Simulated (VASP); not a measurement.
SiC, a slab with vacuum:

```
Si C
1.0
     3.14708    0.00000    0.00000
    -1.57354    2.72545    0.00000
     0.00000    0.00000   15.00000
Si C
1 1
Direct
  0.33333 0.66667 0.50000
  0.66667 0.33333 0.50000
```

Base run:

```yaml
Program: VASP 6.6.1
Functional: HSE06
Potentials_or_basis: VASP PAW PBE potentials, release 64 (Si, C)
Cutoff: 520 eV
k_mesh: 6 × 6 × 1
Occupations: fermi-dirac, width 0.05 eV
Spin: no spin polarisation
```

Its results: band gap on the k mesh 3.21 eV, direct.

**Question.** The run is repeated on the same cell with these changes: functional from HSE06 to r2SCAN; cutoff from 520 eV to 580 eV. What comes out?

**Answer.** Band gap on the k mesh 2.67 eV, direct.

HSE06 gives the wider gap, since exact exchange removes part of the self-interaction.

A k mesh can miss the band edges.

Wall times with 2 atoms in the input: r2SCAN single point, 40 s; HSE06 single point, 92 s. They ran on one MPI rank of Intel Xeon Platinum 8488C (Sapphire Rapids). Each time covers all that its run computed. The hosts were shared with other jobs, which can slow a run.
